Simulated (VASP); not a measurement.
# AgBr (Fm-3m) in VASP: further runs

Aim: see how the results for AgBr move with the level of theory and the settings. Levels: HSE06, PBEsol-based global hybrid with 25 % exact exchange, r2SCAN. Tasks: single point, relaxation of cell and atoms.

Everything below comes from runs of VASP 6.6.1. Logs are shortened: lines on timing, memory, paths and dates and some standing lists are left out, and cuts for length are marked.

**1. The cell of the first run**

It takes space group Fm-3m (No. 225, cubic). The conventional cell has a = 5.740 Å, b = 5.740 Å, c = 5.740 Å, α = 90.00°, β = 90.00°, γ = 90.00°. Within 3.8 Å of Ag (site symmetry m-3m) lie 6 Br at 2.87 Å. Within 3.8 Å of Br (site symmetry m-3m) lie 6 Ag at 2.87 Å.

**2. Single point, HSE06**

POSCAR

```
AgBr
1.0
    0.0000000000      2.8701500000      2.8701500000
    2.8701500000      0.0000000000      2.8701500000
    2.8701500000      2.8701500000      0.0000000000
Ag Br
1 1
Direct
    0.0000000000      0.0000000000      0.0000000000
    0.5000000000      0.5000000000      0.5000000000
```

INCAR.step1

```
SYSTEM = AgBr
PREC     = Accurate       ! precision mode
ENCUT    = 450            ! plane-wave cutoff, eV
EDIFF    = 1E-5           ! SCF threshold, eV
ISMEAR   = 0              ! smearing method
SIGMA    = 0.02           ! smearing width, eV
LREAL    = .FALSE.        ! projectors in reciprocal space
LASPH    = .TRUE.         ! aspherical terms in the spheres
ALGO     = Normal         ! electronic algorithm
NELM     = 100            ! most SCF steps
ISIF     = 2              ! what is computed and relaxed
LWAVE    = .TRUE.         ! write WAVECAR
LCHARG   = .FALSE.        ! write CHGCAR
GGA      = PE             ! functional
```

INCAR.step2

```
SYSTEM = AgBr
PREC     = Accurate       ! precision mode
ENCUT    = 450            ! plane-wave cutoff, eV
EDIFF    = 1E-7           ! SCF threshold, eV
ISMEAR   = 0              ! smearing method
SIGMA    = 0.02           ! smearing width, eV
LREAL    = .FALSE.        ! projectors in reciprocal space
LASPH    = .TRUE.         ! aspherical terms in the spheres
ALGO     = Normal         ! electronic algorithm
NELM     = 100            ! most SCF steps
ISIF     = 2              ! what is computed and relaxed
LWAVE    = .FALSE.        ! write WAVECAR
LCHARG   = .FALSE.        ! write CHGCAR
PRECFOCK = Fast         
ISTART   = 1            
GGA      = PE             ! functional
LHFCALC  = .TRUE.         ! exact exchange
HFSCREEN = 0.2            ! screening, 1/A
```

KPOINTS

```
k-points
0
Gamma
  4 4 4
```

Potentials or basis: VASP PAW PBE potentials, release 64 (Ag, Br).

Command:

```console
$ cat potpaw_PBE.64/Ag/POTCAR potpaw_PBE.64/Br/POTCAR > POTCAR
$ cp INCAR.step1 INCAR
$ mpirun -np 1 vasp_std > vasp.out
$ cp INCAR.step2 INCAR
$ mpirun -np 1 vasp_std > vasp.out
```

OUTCAR:

```text
SYSTEM = AgBr
   PREC = Accurate
   ENCUT = 450
   EDIFF = 1E-7
   ISMEAR = 0
   LREAL = .FALSE.
   LASPH = .TRUE.
   NELM = 100
   ISIF = 2
   PRECFOCK = Fast
   ISTART = 1
   GGA = PE
   LHFCALC = .TRUE.
   HFSCREEN = 0.2

 Found      8 irreducible k-points:

 Following reciprocal coordinates:
            Coordinates               Weight
  0.000000  0.000000  0.000000      1.000000
  0.250000  0.000000  0.000000      8.000000
  0.500000  0.000000  0.000000      4.000000
  0.250000  0.250000  0.000000      6.000000
  0.500000  0.250000  0.000000     24.000000
 -0.250000  0.250000  0.000000     12.000000
   k-points           NKPTS =      8   k-points in BZ     NKDIM =     64   number of bands    NBANDS=     13
   number of dos      NEDOS =    301   number of ions     NIONS =      2
   total plane-waves  NPLWV =  21952
   dimension x,y,z NGX =    28 NGY =   28 NGZ =   28
   dimension x,y,z NGXF=    56 NGYF=   56 NGZF=   56
   ions per type =               1   1
   NGX,Y,Z   is equivalent  to a cutoff of  11.47, 11.47, 11.47 a.u.
   NGXF,Y,Z  is equivalent  to a cutoff of  22.94, 22.94, 22.94 a.u.
 SYSTEM =  AgBr
   PREC   = accura    normal or accurate (medium, high low for compatibility)
   ISTART =      1    job   : 0-new  1-cont  2-samecut
   ICHARG =      0    charge: 1-file 2-atom 10-const
   ISPIN  =      1    spin polarized calculation?
   LNONCOLLINEAR =      F non collinear calculations
   LSORBIT =      F    spin-orbit coupling
   LASPH  =      T    aspherical Exc in radial PAW
   ENCUT  =  450.0 eV  33.07 Ry    5.75 a.u.   7.02  7.02  7.02*2*pi/ulx,y,z
   NELM   =    100;   NELMIN=  2; NELMDL=  0     # of ELM steps
   EDIFF  = 0.1E-06   stopping-criterion for ELM
   LREAL  =      F    real-space projection
   EDIFFG = 0.1E-05   stopping-criterion for IOM
   NSW    =      0    number of steps for IOM
   IBRION =     -1    ionic relax: 0-MD 1-quasi-New 2-CG
   NFREE  =      0    steps in history (QN), initial steepest desc. (CG)
   ISIF   =      2    stress and relaxation
   ISYM   =      3    0-nonsym 1-usesym 2-fastsym
   POTIM  = 0.5000    time-step for ionic-motion
   TEBEG  =    0.0;   TEEND  =   0.0 temperature during run

   SCALEE = 1.0000    scale energy and forces
   PSTRESS=    0.0 pullay stress
   NELECT =      18.0000    total number of electrons
   NUPDOWN=      -1.0000    fix difference up-down
   EMIN   =  10.00;   EMAX   =-10.00  energy-range for DOS
   EFERMI =   0.00;   METHOD = LEGACY
   ISMEAR =     0;   SIGMA  =   0.02  broadening in eV -4-tet -1-fermi 0-gaus
   EFERMI_NEDOS =   21; number of points for ismear=-14 and -15
   IALGO  =     38    algorithm
   IMIX   =      1    mixing-type and parameters
     AMIX     =   0.40;   BMIX     =  1.00
     AMIX_MAG =   1.60;   BMIX_MAG =  1.00
  volume/ion in A,a.u.               =      23.64       159.55
  Fermi-wavevector in a.u.,A,eV,Ry     =   1.186454  2.242074 19.152570  1.407674
  Thomas-Fermi vector in A             =   2.322627
   LORBIT       =      0    0 simple, 1 ext, 2 COOP (PROOUT), +10 PAW based schemes
   GGA     = PE    functional components
   LHFCALC =     T    Hartree Fock is set to
   PRECFOCK=fast      Normal, Fast or Accurate (Low or Medium for compatibility)
   ENCUT4O =  -1.0   cutoff for four orbital integrals eV
   NKREDX  =     1    reduce k-point grid by
   NKREDY  =     1    reduce k-point grid by
   NKREDZ  =     1    reduce k-point grid by
   AEXX    =    0.2500 exact exchange contribution
   HFSCREEN=    0.2000 screening length (either q_TF or 0.3 A-1)
   HFSCREENC=   0.2000 screening length for correlation (either q_TF or 0.3 A-1)
   ENCUTFOCK=  -1.0 apply spherical cutoff to Coloumb kernel
   IVDW    =     0    specifies the selected vdW correction
   LEPSILON=     F    determine dielectric tensor
   LRPA    =     F    only Hartree local field effects (RPA)

   CSHIFT  =0.1000    complex shift for real part using Kramers Kronig

   OMEGAMAX=  -1.0    maximum frequency
 non-spin polarized calculation
 Gauss-broadening in eV      SIGMA  =   0.02
  energy-cutoff  :      450.00
  volume of cell :       47.29
 maximum number of plane-waves:      1036
  NGX = 16; NGY = 16; NGZ = 16

 number of electron      17.9999998 magnetization

 Free energy of the ion-electron system (eV)
  ---------------------------------------------------
  ext. energy  EPLUGINS =         0.00000000
  ---------------------------------------------------
  free energy    TOTEN  =        -6.09256525 eV

  energy without entropy =       -6.09256525  energy(sigma->0) =       -6.09256525

  exchange ACFDT corr.  =         0.00000000  see jH, gK, PRB 81, 115126

 E-fermi :   2.8728     XC(G=0):  -8.1250

 val. band max:        2.6989349352   @ k =   0.5000   0.0000   0.0000
 cond. band min:       4.7286345684   @ k =   0.0000   0.0000   0.0000
 fundamental gap:      2.0296996332
 Fermi energy:         2.8727689314

 k-point     1 :       0.0000    0.0000    0.0000
  band No.  band energies     occupation
      1     -13.4091      2.00000
      2      -0.6629      2.00000
      3      -0.6629      2.00000
      4      -0.6270      2.00000
      5      -0.6270      2.00000
      6      -0.6270      2.00000
      7       0.8571      2.00000
      8       0.8571      2.00000
      9       0.8571      2.00000
     10       4.7286      0.00000
     11      14.0259      0.00000
     12      14.0259      0.00000
     13      14.0259      0.00000

 k-point     2 :       0.2500    0.0000    0.0000
  band No.  band energies     occupation
      1     -13.1712      2.00000
      2      -1.6366      2.00000
      3      -1.4676      2.00000
      4      -1.4676      2.00000
      5      -0.4814      2.00000
      6      -0.4814      2.00000
      7       0.0960      2.00000
      8       1.9216      2.00000
      9       1.9216      2.00000
     10       6.9347      0.00000
     11      11.3293      0.00000
     12      12.4246      0.00000
     13      12.4246      0.00000

 k-point     3 :       0.5000    0.0000    0.0000
  band No.  band energies     occupation
      1     -12.9089      2.00000
      2      -2.7859      2.00000
      3      -1.9417      2.00000
      4      -1.9417      2.00000
      5      -0.3258      2.00000
      6      -0.3258      2.00000
      7       0.1650      2.00000
      8       2.6989      2.00000
      9       2.6989      2.00000
     10       7.6807      0.00000
     11      10.9029      0.00000
     12      10.9029      0.00000
     13      11.1217      0.00000

 k-point     4 :       0.2500    0.2500    0.0000
  band No.  band energies     occupation
      1     -13.1214      2.00000
      2      -2.0863      2.00000
      3      -0.7586      2.00000
      4      -0.7268      2.00000
      5      -0.7268      2.00000
      6      -0.5849      2.00000
      7       0.7369      2.00000
      8       0.7370      2.00000
      9       0.9461      2.00000
     10       7.3756      0.00000
     11      10.8637      0.00000
     12      11.7811      0.00000
     13      13.7356      0.00000

 k-point     5 :       0.5000    0.2500    0.0000
  band No.  band energies     occupation
      1     -12.8950      2.00000
      2      -2.1392      2.00000
      3      -1.6710      2.00000
      4      -1.5336      2.00000
      5      -0.4710      2.00000
      6      -0.2853      2.00000
      7       0.0762      2.00000
      8       1.2635      2.00000
      9       1.5246      2.00000
     10       7.5831      0.00000
     11      10.3030      0.00000
     12      12.0687      0.00000
     13      12.8790      0.00000

 k-point     6 :      -0.2500    0.2500    0.0000
  band No.  band energies     occupation
      1     -12.9481      2.00000
      2      -2.3464      2.00000
      3      -1.8640      2.00000
      4      -1.3280      2.00000
      5      -0.4048      2.00000
      6      -0.3429      2.00000
      7       0.4169      2.00000
      8       0.5979      2.00000
      9       2.5901      2.00000
     10       9.1009      0.00000
     11       9.4215      0.00000
     12      11.4408      0.00000
     13      11.7714      0.00000

 [... further k-points ...]

------------------------ aborting loop because EDIFF is reached ----------------------------------------

  FORCE on cell =-STRESS in cart. coord.  units (eV):
  Direction    XX          YY          ZZ          XY          YZ          ZX
  --------------------------------------------------------------------------------------
  -------------------------------------------------------------------------------------
  Total        0.6400364      0.6400364      0.6400364     -0.0000000      0.0000000     -0.0000000
  in kB       21.6856018     21.6856018     21.6856018     -0.0000000      0.0000000     -0.0000000
  external PRESSURE =      21.6856018 kB  Pullay stress =       0.0000000 kB

 VOLUME and BASIS-vectors are now :
 -----------------------------------------------------------------------------
  energy-cutoff  :      450.00
  volume of cell :       47.29
      direct lattice vectors                 reciprocal lattice vectors
     0.000000000  2.870150000  2.870150000    -0.174206923  0.174206923  0.174206923
     2.870150000  0.000000000  2.870150000     0.174206923 -0.174206923  0.174206923
     2.870150000  2.870150000  0.000000000     0.174206923  0.174206923 -0.174206923

 POSITION                                       TOTAL-FORCE (eV/Angst)
 -----------------------------------------------------------------------------------
      0.00000      0.00000      0.00000         0.000000      0.000000      0.000000
      2.87015      2.87015      2.87015        -0.000000     -0.000000     -0.000000
 -----------------------------------------------------------------------------------
    total drift:                               -0.000004     -0.000000     -0.000001

  FREE ENERGIE OF THE ION-ELECTRON SYSTEM (eV)
  ---------------------------------------------------
  free  energy   TOTEN  =        -6.0925652528 eV

  energy  without entropy=       -6.0925652528  energy(sigma->0) =       -6.09256525
```

Run time: 1.8 min. Hardware: 1 thread of AMD EPYC 7R43 (Zen 3), shared host; peak memory 0.23 GiB.

Results:

- Free energy: -6.0926 eV
- Pressure: 2.2 GPa
- Band gap on the k mesh: 2.03 eV (least direct gap 3.87 eV)

Levels at points of the mesh, in eV from the valence-band top:
```csv
k point,band 6,band 7,band 8,band 9,band 10,band 11,band 12,band 13
"(0.00, 0.00, 0.00)",-3.33,-1.84,-1.84,-1.84,2.03,11.33,11.33,11.33
"(0.50, 0.00, 0.00)",-3.02,-2.53,0.00,0.00,4.98,8.20,8.20,8.42
"(0.50, 0.50, 0.00)",-2.92,-2.82,-2.82,-2.82,3.04,8.27,10.66,12.82
```

Caveat: the k points lie up to 0.47 Å⁻¹ apart; the PAW data sets were made with another functional, which shifts forces and pressure a little. A k mesh can miss the band edges.

**3. Single point, PBEsol-based global hybrid with 25 % exact exchange**

POSCAR is that of step 2.

INCAR.step1

```
SYSTEM = AgBr
PREC     = Accurate       ! precision mode
ENCUT    = 400            ! plane-wave cutoff, eV
EDIFF    = 1E-5           ! SCF threshold, eV
ISMEAR   = -1             ! smearing method
SIGMA    = 0.05           ! smearing width, eV
LREAL    = .FALSE.        ! projectors in reciprocal space
LASPH    = .TRUE.         ! aspherical terms in the spheres
NELM     = 120            ! most SCF steps
ALGO     = Normal         ! electronic algorithm
ISIF     = 2              ! what is computed and relaxed
LWAVE    = .TRUE.         ! write WAVECAR
LCHARG   = .FALSE.        ! write CHGCAR
GGA      = PE             ! functional
NBANDS   = 16             ! bands
GGA_COMPAT= .FALSE.
```

INCAR.step2

```
SYSTEM = AgBr
PREC     = Accurate       ! precision mode
ENCUT    = 400            ! plane-wave cutoff, eV
EDIFF    = 1E-6           ! SCF threshold, eV
ISMEAR   = -1             ! smearing method
SIGMA    = 0.05           ! smearing width, eV
LREAL    = .FALSE.        ! projectors in reciprocal space
LASPH    = .TRUE.         ! aspherical terms in the spheres
NELM     = 120            ! most SCF steps
ALGO     = Normal         ! electronic algorithm
ISIF     = 2              ! what is computed and relaxed
LWAVE    = .FALSE.        ! write WAVECAR
LCHARG   = .FALSE.        ! write CHGCAR
GGA      = PS             ! functional
LHFCALC  = .TRUE.         ! exact exchange
AEXX     = 0.25           ! exact-exchange fraction
PRECFOCK = Normal       
ISTART   = 1            
NBANDS   = 16             ! bands
GGA_COMPAT= .FALSE.
```

KPOINTS

```
Automatic mesh
0
G
  4 4 4
  0 0 0
```

Potentials or basis: VASP PAW PBE potentials, release 64 (Ag, Br).

Command:

```console
$ cat potpaw_PBE.64/Ag/POTCAR potpaw_PBE.64/Br/POTCAR > POTCAR
$ cp INCAR.step1 INCAR
$ mpirun -np 1 vasp_std > vasp.out
$ cp INCAR.step2 INCAR
$ mpirun -np 1 vasp_std > vasp.out
```

It took 2.2 min on 1 thread of Intel Xeon 6975P-C (Granite Rapids), shared host; peak memory 0.17 GiB.

Results (log left out):

```
Free energy            : -7.1594 eV
Pressure               : -1.1 GPa
Band gap on the k mesh : 2.58 eV (least direct gap 4.43 eV)
```

Levels at points of the mesh, in eV from the valence-band top:
| k point | band 7 | band 8 | band 9 | band 10 | band 11 | band 12 |
| --- | --- | --- | --- | --- | --- | --- |
| (0.00, 0.00, 0.00) | -1.86 | -1.86 | -1.86 | 2.58 | 12.00 | 12.00 |
| (0.50, 0.00, 0.00) | -2.58 | 0.00 | 0.00 | 5.53 | 8.83 | 8.83 |
| (0.50, 0.50, 0.00) | -2.87 | -2.86 | -2.86 | 3.64 | 8.88 | 11.26 |

Caveat: the k points lie up to 0.47 Å⁻¹ apart; the PAW data sets were made with another functional, which shifts forces and pressure a little. A k mesh can miss the band edges.

[end of part 1 of 2]
